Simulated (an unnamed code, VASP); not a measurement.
Sr4Ir: VASP beside the unnamed code

Contents of INCAR:

```
  PREC = Accurate
  ENCUT = 600
  EDIFF = 1E-7
  ISMEAR = 0
  SIGMA = 0.1
  LREAL = False
  LASPH = True
  NELM = 80
  ALGO = Normal
  ISIF = 3
  LWAVE = False
  LCHARG = False
  GGA = PE
  IBRION = 2
  NSW = 90
  EDIFFG = -0.04
```

File KPOINTS:

```
Automatic mesh
0
Gamma
  4 4 4
```

POSCAR

```
Sr4Ir
1.0
   -4.1902632400      4.1902632400      4.1902632400
    4.1902632400     -4.1902632400      4.1902632400
    4.1902632400      4.1902632400     -4.1902632400
Sr Ir
4 1
Direct
    0.5000000000      0.5000000000      0.5000000000
    0.0000000000      0.0000000000      0.5000000000
    0.0000000000      0.5000000000      0.0000000000
    0.5000000000      0.0000000000      0.0000000000
    0.0000000000      0.0000000000      0.0000000000
```

Input for the unnamed code:

```yaml
crystal:
  lattice:
    - [-4.19026324, 4.19026324, 4.19026324]
    - [4.19026324, -4.19026324, 4.19026324]
    - [4.19026324, 4.19026324, -4.19026324]
  atoms:
    - { symbol: Sr, position: [0.5, 0.5, 0.5] }
    - { symbol: Sr, position: [0.0, 0.0, 0.5] }
    - { symbol: Sr, position: [0.0, 0.5, 0.0] }
    - { symbol: Sr, position: [0.5, 0.0, 0.0] }
    - { symbol: Ir, position: [0.0, 0.0, 0.0] }
basis:
  ecutwfc: 420
kpoints:
  mp_grid: { grid: [4, 4, 4] }
hamiltonian:
  xc: pbe
scf:
  occupations: { method: gaussian, width: 0.1 }
  lower_state_search: "off"
output:
  forces: true
  stress: true
  eigenvalues: true
relax:
  adjacent_minimum: "off"
  f_tol: 0.04
  max_steps: 70
  cell: { stress_tol: 0.4 }
```

Alike in both runs: task relaxation of cell and atoms; functional PBE; k mesh 4 × 4 × 4; occupations gaussian, width 0.1 eV; no spin polarisation.

```csv
,VASP,unnamed code
version,VASP 6.6.1,unnamed code
potentials or method,"VASP PAW PBE potentials, release 64 (Sr_sv, Ir)","scalar-relativistic, plane waves, PAW"
plane-wave cutoff (eV),600,420
valence electrons in the cell,49,57
```

```tsv
	VASP	unnamed code	unnamed code less VASP
gap on the k mesh at the Fermi level, each at its own relaxed structure (eV)	none	none	-
relaxed volume (Å³/atom)	40.50	40.72	+0.212
relaxed length of the cell vector where the two differ most in proportion (Å)	6.408	6.419	+0.0112
```

A gap of «none» marks a metal or a gap that the smearing closes. VASP's potentials hold 49 valence electrons a cell and the unnamed code's 57, so a difference there can come from the potentials and not from the codes.

Spin-orbit coupling is off throughout. Noted on VASP's run: the volume moved by over 15 %.

Time and hardware:

- unnamed code: 17 s of wall time on 1 thread of an Intel Xeon Platinum 8581C (Emerald Rapids), started by `dft run input.yaml --threads 1 --pin off --max-ram 2560MiB --backend cpu --events-out ev --progress --plain --runs-dir out`.

Each time is that of a single run on a shared host, so it is rough. The unnamed code's time covers its whole relaxation, of 6 steps. The unnamed code was a development build. These times show the scale of the cost.
